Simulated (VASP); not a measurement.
A run of VASP 6.6.1 is set up as follows.

The input INCAR:

```
SYSTEM = FeCu
ALGO = Normal
EDIFF = 1E-6
ENCUT = 600
GGA = PE
GGA_COMPAT = .False.
ISIF = 2
ISMEAR = -1
ISPIN = 2
LASPH = .True.
LCHARG = .False.
LMAXMIX = 4
LORBIT = 11
LREAL = .False.
LWAVE = .False.
MAGMOM = 0.75 0
NBANDS = 20
NELM = 200
PREC = Accurate
SIGMA = 0.03
```

File KPOINTS:

```
k-points
0
Gamma
  12 12 7
  0 0 0
```

File POSCAR:

```
FeCu
1.0
    1.3886363482     -1.9193291743      0.0000000000
    1.3886363482      1.9193291743      0.0000000000
    0.0000000000      0.0000000000      3.9953254146
Fe Cu
1 1
Direct
    0.0000000000      0.0000000000      0.0000000000
    0.5000000000      0.5000000000      0.5000000000
```

Potentials or basis: VASP PAW PBE potentials, release 64 (Fe, Cu).

Run with:

```bash
$ cat potpaw_PBE.64/Fe/POTCAR potpaw_PBE.64/Cu/POTCAR > POTCAR
$ mpirun -np 1 vasp_std > vasp.out
```

Problem. Estimate the pressure.

Solution. 21.3 GPa.

Problem. Estimate the site moments.

Solution. Fe +2.22; Cu +0.06 μB.

Problem. What does it give for the net moment?

Solution. 2.27 μB per cell.

Stress tensor (GPa, compression positive):
```
21.59  0.00  0.00
 0.00 20.54  0.00
 0.00  0.00 21.74
```

Caveat: the cell stands under pressure.

The PBE single point behind this (2 atoms in its input) needed 2.8 min of wall time on one MPI rank of AMD EPYC 7R43 (Zen 3). The host was shared with other jobs, which can slow a run.
